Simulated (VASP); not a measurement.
# C (P6_3/mmc) in VASP: a series of runs

Runs on C. Level: r2SCAN. Tasks: relaxation of cell and atoms, single point.

Everything below comes from runs of VASP 6.6.1. Logs are shortened: lines on timing, memory, paths and dates and some standing lists are left out, and cuts for length are marked.

### 1 The cell of the first run

The structure is hexagonal, space group P6_3/mmc (No. 194). The conventional cell has a = 2.464 Å, b = 2.464 Å, c = 6.711 Å, α = 90.00°, β = 90.00°, γ = 120.00°. C (site symmetry -6m2) has 3 C at 1.42 Å within 1.9 Å. C (site symmetry -6m2) has 3 C at 1.42 Å within 1.9 Å.

### 2 Relaxation of cell and atoms, r2SCAN

POSCAR reads:

```
C
1.0
    2.4640014744      0.0000000000      0.0000000000
   -1.2320007372      2.1338878718      0.0000000000
    0.0000000000      0.0000000000      6.7110000000
C
4
Direct
    0.0000000000      0.0000000000      0.2500000000
    0.0000000000      0.0000000000      0.7500000000
    0.3333333333      0.6666666667      0.2500000000
    0.6666666667      0.3333333333      0.7500000000
```

INCAR.step1 reads:

```
PREC = Accurate
ENCUT = 1430
ISMEAR = -1
SIGMA = 0.05
LREAL = False
LASPH = True
NELM = 120
GGA = PE
ALGO = Normal
EDIFF = 1E-5
LWAVE = True
LCHARG = False
GGA_COMPAT = False
IBRION = 2
ISIF = 3
EDIFFG = -0.005
NELMIN = 4
NSW = 100
```

INCAR.step2 reads:

```
PREC = Accurate
ENCUT = 1430
EDIFF = 1E-7
ISMEAR = -1
SIGMA = 0.05
LREAL = False
LASPH = True
NELM = 120
ALGO = Normal
ISIF = 3
LWAVE = False
LCHARG = False
METAGGA = R2SCAN
LMIXTAU = True
IBRION = 2
NSW = 80
EDIFFG = -0.01
ISTART = 1
GGA_COMPAT = False
NELMIN = 4
```

KPOINTS reads:

```
regular mesh
0
Gamma
  8 8 3
```

Potentials or basis: VASP PAW PBE potentials, release 64 (C_h).

On the command line:

```console
$ cat potpaw_PBE.64/C_h/POTCAR > POTCAR
$ cp INCAR.step1 INCAR
$ mpirun -np 1 vasp_std > vasp.out
$ cp INCAR.step2 INCAR
$ mpirun -np 1 vasp_std > vasp.out
```

OUTCAR:

```text
PREC = Accurate
   ENCUT = 1430
   EDIFF = 1E-7
   ISMEAR = -1
   LREAL = False
   LASPH = True
   NELM = 120
   ISIF = 3
   METAGGA = R2SCAN
   IBRION = 2
   NSW = 80
   EDIFFG = -0.01
   ISTART = 1
   NELMIN = 4

 ion  position               nearest neighbor table
   1  0.000  0.000  0.250-   3 1.42   3 1.42   3 1.42
   2  0.000  0.000  0.750-   4 1.42   4 1.42   4 1.42
   3  0.333  0.667  0.250-   1 1.42   1 1.42   1 1.42
   4  0.667  0.333  0.750-   2 1.42   2 1.42   2 1.42

  LATTYP: Found a hexagonal cell.
 ALAT       =     2.4640014744
 C/A-ratio  =     2.7236185001

  Lattice vectors:

 A1 = (   2.4640014744,   0.0000000000,   0.0000000000)
 A2 = (  -1.2320007372,   2.1338878718,   0.0000000000)
 A3 = (   0.0000000000,   0.0000000000,   6.7110000000)

Analysis of symmetry for initial positions (statically):
=====================================================================
 Subroutine PRICEL returns:
 Original cell was already a primitive cell.

 Routine SETGRP: Setting up the symmetry group for a
 hexagonal supercell.

 Subroutine GETGRP returns: Found 24 space group operations
 (whereof 12 operations were pure point group operations)
 out of a pool of 24 trial point group operations.

The static configuration has the point symmetry D_3d.
 The point group associated with its full space group is D_6h.

Analysis of symmetry for dynamics (positions and initial velocities):
=====================================================================
 Subroutine PRICEL returns:
 Original cell was already a primitive cell.

 Routine SETGRP: Setting up the symmetry group for a
 hexagonal supercell.

 Subroutine GETGRP returns: Found 24 space group operations
 (whereof 12 operations were pure point group operations)
 out of a pool of 24 trial point group operations.

The dynamic configuration has the point symmetry D_3d.
 The point group associated with its full space group is D_6h.

 Subroutine INISYM returns: Found 24 space group operations
 (whereof 12 operations are pure point group operations),
 and found     1 'primitive' translations

----------------------------------------------------------------------------------------

                                     Primitive cell

  volume of cell :      35.2858

  direct lattice vectors                    reciprocal lattice vectors
     2.464001474  0.000000000  0.000000000     0.405843913  0.234314092  0.000000000
    -1.232000737  2.133887872  0.000000000     0.000000000  0.468628185  0.000000000
     0.000000000  0.000000000  6.711000000     0.000000000  0.000000000  0.149009090

  length of vectors
     2.464001474  2.464001474  6.711000000     0.468628185  0.468628185  0.149009090

  position of ions in fractional coordinates (direct lattice)
     0.000000000  0.000000000  0.250000000
     0.000000000  0.000000000  0.750000000
     0.333333333  0.666666667  0.250000000
     0.666666667  0.333333333  0.750000000

  ion indices of the primitive-cell ions
   primitive index   ion index
                 1           1
                 2           2
                 3           3
                 4           4

----------------------------------------------------------------------------------------

 KPOINTS: regular mesh

Automatic generation of k-mesh.
 Grid dimensions read from file:
 generate k-points for:    8    8    3

 Generating k-lattice:

  Cartesian coordinates                     Fractional coordinates (reciprocal lattice)
     0.050730489  0.029289262  0.000000000     0.125000000  0.000000000  0.000000000
     0.000000000  0.058578523  0.000000000     0.000000000  0.125000000  0.000000000
     0.000000000  0.000000000  0.049669697     0.000000000  0.000000000  0.333333333

  Length of vectors
     0.058578523  0.058578523  0.049669697

  Shift w.r.t. Gamma in fractional coordinates (k-lattice)
     0.000000000  0.000000000  0.000000000

 Subroutine IBZKPT returns following result:
 ===========================================

 Found     20 irreducible k-points:

 Following reciprocal coordinates:
            Coordinates               Weight
  0.000000  0.000000  0.000000      1.000000
  0.125000  0.000000  0.000000      6.000000
  0.250000  0.000000  0.000000      6.000000
  0.375000  0.000000  0.000000      6.000000
  0.500000  0.000000  0.000000      3.000000
  0.125000  0.125000  0.000000      6.000000
[... 12 lines left out ...]
  0.250000  0.250000  0.333333     12.000000
  0.375000  0.250000  0.333333     12.000000
   k-points           NKPTS =     20   k-points in BZ     NKDIM =     20   number of bands    NBANDS=     12
   number of dos      NEDOS =    301   number of ions     NIONS =      4
   total plane-waves  NPLWV =  75600
   dimension x,y,z NGX =    30 NGY =   30 NGZ =   84
   dimension x,y,z NGXF=    60 NGYF=   60 NGZF=  168
   ions per type =               4
   NGX,Y,Z   is equivalent  to a cutoff of  20.24, 20.24, 20.81 a.u.
   NGXF,Y,Z  is equivalent  to a cutoff of  40.48, 40.48, 41.62 a.u.
 SYSTEM =  unknown system
   PREC   = accura    normal or accurate (medium, high low for compatibility)
   ISTART =      1    job   : 0-new  1-cont  2-samecut
   ICHARG =      0    charge: 1-file 2-atom 10-const
   ISPIN  =      1    spin polarized calculation?
   LNONCOLLINEAR =      F non collinear calculations
   LSORBIT =      F    spin-orbit coupling
   LASPH  =      T    aspherical Exc in radial PAW
   ENCUT  = 1430.0 eV 105.10 Ry   10.25 a.u.   7.60  7.60 20.69*2*pi/ulx,y,z
   NELM   =    120;   NELMIN=  4; NELMDL=  0     # of ELM steps
   EDIFF  = 0.1E-06   stopping-criterion for ELM
   LREAL  =      F    real-space projection
   EDIFFG = -.1E-01   stopping-criterion for IOM
   NSW    =     80    number of steps for IOM
   IBRION =      2    ionic relax: 0-MD 1-quasi-New 2-CG
   NFREE  =      1    steps in history (QN), initial steepest desc. (CG)
   ISIF   =      3    stress and relaxation
   ISYM   =      2    0-nonsym 1-usesym 2-fastsym
   POTIM  = 0.5000    time-step for ionic-motion
   TEBEG  =    0.0;   TEEND  =   0.0 temperature during run
   PSTRESS=    0.0 pullay stress
   NELECT =      16.0000    total number of electrons
   NUPDOWN=      -1.0000    fix difference up-down
   EMIN   =  10.00;   EMAX   =-10.00  energy-range for DOS
   EFERMI =   0.00;   METHOD = LEGACY
   ISMEAR =    -1;   SIGMA  =   0.05  broadening in eV -4-tet -1-fermi 0-gaus
   EFERMI_NEDOS =   21; number of points for ismear=-14 and -15
   IALGO  =     38    algorithm
   IMIX   =      4    mixing-type and parameters
     AMIX     =   0.40;   BMIX     =  1.00
     AMIX_MAG =   1.60;   BMIX_MAG =  1.00
  volume/ion in A,a.u.               =       8.82        59.53
  Fermi-wavevector in a.u.,A,eV,Ry     =   1.257713  2.376733 21.522268  1.581842
  Thomas-Fermi vector in A             =   2.391358
   LORBIT       =      0    0 simple, 1 ext, 2 COOP (PROOUT), +10 PAW based schemes
   METAGGA = R2SCAN    functional components
   LHFCALC =     F    Hartree Fock is set to
   AEXX    =    0.0000 exact exchange contribution
   IVDW    =     0    specifies the selected vdW correction
   LEPSILON=     F    determine dielectric tensor
   LRPA    =     F    only Hartree local field effects (RPA)
 conjugate gradient relaxation of ions
 non-spin polarized calculation
  energy-cutoff  :     1430.00
  volume of cell :       35.29
 maximum number of plane-waves:      4362
   NGX = 15   NGY = 15   NGZ = 41

--------------------------------------- Ionic step        1  -------------------------------------------

 number of electron      16.0000000 magnetization

 Free energy of the ion-electron system (eV)
  ---------------------------------------------------
  ext. energy  EPLUGINS =         0.00000000
  ---------------------------------------------------
  free energy    TOTEN  =       -39.90601376 eV

  energy without entropy =      -39.90601376  energy(sigma->0) =      -39.90601376

------------------------ aborting loop because EDIFF is reached ----------------------------------------

  FORCE on cell =-STRESS in cart. coord.  units (eV):
  Direction    XX          YY          ZZ          XY          YZ          ZX
  --------------------------------------------------------------------------------------
  -------------------------------------------------------------------------------------
  Total       -1.1522052     -1.1522052      0.2772835     -0.0000000      0.0000000      0.0000000
  in kB      -52.3167351    -52.3167351     12.5902644     -0.0000000      0.0000000      0.0000000
  external PRESSURE =     -30.6810686 kB  Pullay stress =       0.0000000 kB

 VOLUME and BASIS-vectors are now :
 -----------------------------------------------------------------------------
  energy-cutoff  :     1430.00
  volume of cell :       35.29
      direct lattice vectors                 reciprocal lattice vectors
     2.464001474  0.000000000  0.000000000     0.405843913  0.234314092  0.000000000
    -1.232000737  2.133887872  0.000000000     0.000000000  0.468628185  0.000000000
     0.000000000  0.000000000  6.711000000     0.000000000  0.000000000  0.149009090
[... 267 lines left out ...]
 POSITION                                       TOTAL-FORCE (eV/Angst)
 -----------------------------------------------------------------------------------
     -0.00000      0.00000      1.78358         0.000000      0.000000      0.000000
      1.22712      2.12544      5.35075        -0.000000     -0.000000     -0.000000
     -0.00000      1.41696      1.78358        -0.000000      0.000000      0.000000
      1.22712      0.70848      5.35075         0.000000     -0.000000     -0.000000
 -----------------------------------------------------------------------------------
    total drift:                               -0.000000      0.000000      0.000000

  FREE ENERGIE OF THE ION-ELECTRON SYSTEM (eV)
  ---------------------------------------------------
  free  energy   TOTEN  =       -39.9144504484 eV

  energy  without entropy=      -39.9144504470  energy(sigma->0) =      -39.91445045

--------------------------------------- Ionic step        9  -------------------------------------------

 number of electron      16.0000000 magnetization

 Free energy of the ion-electron system (eV)
  ---------------------------------------------------
  ext. energy  EPLUGINS =         0.00000000
  ---------------------------------------------------
  free energy    TOTEN  =       -39.91567534 eV

  energy without entropy =      -39.91567534  energy(sigma->0) =      -39.91567534

 E-fermi :   5.1566     XC(G=0): -10.8661

 val. band max:        4.2305246736   @ k =   0.3750   0.2500   0.0000
 cond. band min:       6.1315528081   @ k =   0.3750   0.2500   0.3333
 fundamental gap:      1.9010281345
 Fermi energy:         5.1565908527

 k-point     1 :       0.0000    0.0000    0.0000
  band No.  band energies     occupation
      1     -15.8536      2.00000
      2     -15.6393      2.00000
      3      -3.7920      2.00000
      4      -2.1592      2.00000
      5       1.8689      2.00000
      6       1.8689      2.00000
      7       1.8812      2.00000
      8       1.8812      2.00000
      9       9.1763      0.00000
     10      13.8694      0.00000
     11      13.8694      0.00000
     12      13.9072      0.00000

 k-point     2 :       0.1250    0.0000    0.0000
  band No.  band energies     occupation
      1     -15.4587      2.00000
      2     -15.2493      2.00000
      3      -3.3144      2.00000
      4      -1.7049      2.00000
      5       0.3701      2.00000
      6       0.4033      2.00000
      7       1.1109      2.00000
      8       1.1347      2.00000
      9       9.6528      0.00000
     10      13.9345      0.00000
     11      14.0363      0.00000
     12      15.5656      0.00000
[... 290 lines left out ...]
 POSITION                                       TOTAL-FORCE (eV/Angst)
 -----------------------------------------------------------------------------------
     -0.00000      0.00000      1.74702         0.000000     -0.000000     -0.000000
      0.00000      0.00000      5.24105        -0.000000      0.000000     -0.000000
     -0.00000      1.41680      1.74702        -0.000000     -0.000000     -0.000000
      1.22699      0.70840      5.24105         0.000000      0.000000      0.000000
 -----------------------------------------------------------------------------------
    total drift:                               -0.000000      0.000000     -0.000000

  FREE ENERGIE OF THE ION-ELECTRON SYSTEM (eV)
  ---------------------------------------------------
  free  energy   TOTEN  =       -39.9156753385 eV

  energy  without entropy=      -39.9156753369  energy(sigma->0) =      -39.91567534

 reached required accuracy - stopping structural energy minimisation
```

It took 12 min on 1 thread of Intel Xeon 6975P-C (Granite Rapids), shared host; peak memory 0.29 GiB.

What came out:

| Item | Value |
| --- | --- |
| Free energy | -39.9157 eV |
| Relaxed volume | 9.11 Å³/atom |
| Relaxed cell | a = 2.454 Å, b = 2.454 Å, c = 6.988 Å, α = 90.00°, β = 90.00°, γ = 120.00° |
| Space group after relaxing (to 0.1 Å) | P6_3/mmc (No. 194) |
| Energy gained by relaxing | 2.4 meV/atom |
| Ionic steps | 9 |
| Pressure after relaxing | 0.0 GPa |

Step by step:
```csv
step,energy change (eV),largest force (eV/Å),pressure (GPa),volume (Å³)
1,0.0000,0.0000,-3.07,35.29
2,0.0222,0.0000,9.18,34.43
3,-0.0051,0.0000,0.46,35.03
4,-0.0051,0.0000,0.53,35.02
5,-0.0058,0.0000,0.49,35.12
6,-0.0075,0.0000,0.37,35.42
7,-0.0094,0.0000,0.16,36.02
8,-0.0084,0.0000,-0.16,37.22
9,-0.0097,0.0000,0.03,36.44
```

Final structure:
```
C
1.0
     2.45397    0.00000    0.00000
    -1.22699    2.12520    0.00000
     0.00000    0.00000    6.98807
C
4
Direct
  0.00000 0.00000 0.25000
  0.00000 0.00000 0.75000
  0.33333 0.66667 0.25000
  0.66667 0.33333 0.75000
```

Caveat: the PAW data sets were made with another functional, which shifts forces and pressure a little.

### 3 Single point, r2SCAN

This run uses another cell than the first one, of 9.15 Å³/atom.

POSCAR reads:

```
C
1.0
    2.4559134469      0.0000000000      0.0000000000
   -1.2279567235      2.1268834345      0.0000000000
    0.0000000000      0.0000000000      7.0106290883
C
4
Direct
    1.0000000000      1.0000000000      0.2500000000
    0.0000000000      0.0000000000      0.7500000000
    0.3333333333      0.6666666667      0.2500000000
    0.6666666667      0.3333333333      0.7500000000
```

INCAR.step1 reads:

```
SYSTEM = C
PREC = Accurate ; ENCUT = 660
ISMEAR = -1 ; SIGMA = 0.1
LREAL = .FALSE. ; LASPH = .TRUE.
NELM = 120 ; NBANDS = 16
GGA = PE ; ALGO = Normal
EDIFF = 1E-5 ; LWAVE = .TRUE.
LCHARG = .FALSE. ; GGA_COMPAT = .FALSE.
```

INCAR.step2 reads:

```
SYSTEM = C
PREC = Accurate ; ENCUT = 660
EDIFF = 1E-6 ; ISMEAR = -1
SIGMA = 0.1 ; LREAL = .FALSE.
LASPH = .TRUE. ; NELM = 120
ALGO = Normal ; ISIF = 2
LWAVE = .FALSE. ; LCHARG = .FALSE.
METAGGA = R2SCAN ; LMIXTAU = .TRUE.
NBANDS = 16 ; ISTART = 1
GGA_COMPAT = .FALSE.
```

KPOINTS reads:

```
regular mesh
0
G
  8 8 3
  0 0 0
```

Potentials or basis: VASP PAW PBE potentials, release 64 (C).

On the command line:

```console
$ cat potpaw_PBE.64/C/POTCAR > POTCAR
$ cp INCAR.step1 INCAR
$ mpirun -np 1 vasp_std > vasp.out
$ cp INCAR.step2 INCAR
$ mpirun -np 1 vasp_std > vasp.out
```

OUTCAR:

```text
SYSTEM = C
   PREC = Accurate
   ENCUT = 660
   EDIFF = 1E-6
   ISMEAR = -1
   LREAL = .FALSE.
   LASPH = .TRUE.
   NELM = 120
   ISIF = 2
   METAGGA = R2SCAN
   ISTART = 1

 ion  position               nearest neighbor table
   1  0.000  0.000  0.250-   3 1.42   3 1.42   3 1.42
   2  0.000  0.000  0.750-   4 1.42   4 1.42   4 1.42
   3  0.333  0.667  0.250-   1 1.42   1 1.42   1 1.42
   4  0.667  0.333  0.750-   2 1.42   2 1.42   2 1.42

  LATTYP: Found a hexagonal cell.
 ALAT       =     2.4559134469
 C/A-ratio  =     2.8545912712

  Lattice vectors:

 A1 = (   2.4559134469,   0.0000000000,   0.0000000000)
 A2 = (  -1.2279567235,   2.1268834345,   0.0000000000)
 A3 = (   0.0000000000,   0.0000000000,   7.0106290883)

Analysis of symmetry for initial positions (statically):
=====================================================================
 Subroutine PRICEL returns:
 Original cell was already a primitive cell.

 Routine SETGRP: Setting up the symmetry group for a
 hexagonal supercell.
[... 167 lines left out ...]

 E-fermi :   4.3333     XC(G=0): -10.8296

 val. band max:        3.4256036612   @ k =   0.3750   0.2500   0.0000
 cond. band min:       5.3257950899   @ k =   0.3750   0.2500   0.3333
 fundamental gap:      1.9001914286
 Fermi energy:         4.3333406623

 k-point     1 :       0.0000    0.0000    0.0000
  band No.  band energies     occupation
      1     -16.6335      2.00000
      2     -16.4245      2.00000
      3      -4.5668      2.00000
      4      -2.9616      2.00000
      5       1.0947      2.00000
      6       1.0947      2.00000
[... 357 lines left out ...]
      3      -8.9920      2.00000
      4      -8.9779      2.00000
      5      -6.0429      2.00000
      6      -6.0092      2.00000
[... 8 lines left out ...]
     15      18.0051      0.00000
     16      18.6643      0.00000

------------------------ aborting loop because EDIFF is reached ----------------------------------------

  FORCE on cell =-STRESS in cart. coord.  units (eV):
  Direction    XX          YY          ZZ          XY          YZ          ZX
  --------------------------------------------------------------------------------------
  -------------------------------------------------------------------------------------
  Total        0.0686713      0.0686713     -0.1074218     -0.0000000      0.0000000      0.0000000
  in kB        3.0044973      3.0044973     -4.6999088     -0.0000000      0.0000000      0.0000000
  external PRESSURE =       0.4363619 kB  Pullay stress =       0.0000000 kB

 VOLUME and BASIS-vectors are now :
 -----------------------------------------------------------------------------
  energy-cutoff  :      660.00
  volume of cell :       36.62
      direct lattice vectors                 reciprocal lattice vectors
     2.455913447  0.000000000  0.000000000     0.407180473  0.235085756  0.000000000
    -1.227956723  2.126883434  0.000000000     0.000000000  0.470171512  0.000000000
     0.000000000  0.000000000  7.010629088     0.000000000  0.000000000  0.142640552

 POSITION                                       TOTAL-FORCE (eV/Angst)
 -----------------------------------------------------------------------------------
      0.00000      0.00000      1.75266        -0.000000      0.000000     -0.000000
      0.00000      0.00000      5.25797         0.000000      0.000000      0.000000
     -0.00000      1.41792      1.75266        -0.000000      0.000000      0.000000
      1.22796      0.70896      5.25797         0.000000     -0.000000     -0.000000
 -----------------------------------------------------------------------------------
    total drift:                               -0.000000      0.000000     -0.000000

  FREE ENERGIE OF THE ION-ELECTRON SYSTEM (eV)
  ---------------------------------------------------
  free  energy   TOTEN  =       -39.7807088826 eV

  energy  without entropy=      -39.7806797191  energy(sigma->0) =      -39.78069430
```

OUTCAR.step1:

```text
SYSTEM = C
   PREC = Accurate
   ENCUT = 660
   ISMEAR = -1
   LREAL = .FALSE.
   LASPH = .TRUE.
[... 604 lines left out ...]
      0.00000      0.00000      5.25797        -0.000000     -0.000000     -0.000000
     -0.00000      1.41792      1.75266         0.000000     -0.000000      0.000000
      1.22796      0.70896      5.25797        -0.000000      0.000000      0.000000
 -----------------------------------------------------------------------------------
    total drift:                               -0.000000      0.000000     -0.000000

  FREE ENERGIE OF THE ION-ELECTRON SYSTEM (eV)
  ---------------------------------------------------
  free  energy   TOTEN  =       -36.8893020938 eV

  energy  without entropy=      -36.8892512559  energy(sigma->0) =      -36.88927667
```

Wall time 42 s (1 thread of Intel Xeon 8481C, shared host); peak memory 0.18 GiB.

Results:

```
Free energy : -39.7807 eV
Pressure    : 0.0 GPa
```

Caveat: the PAW data sets were made with another functional, which shifts forces and pressure a little.
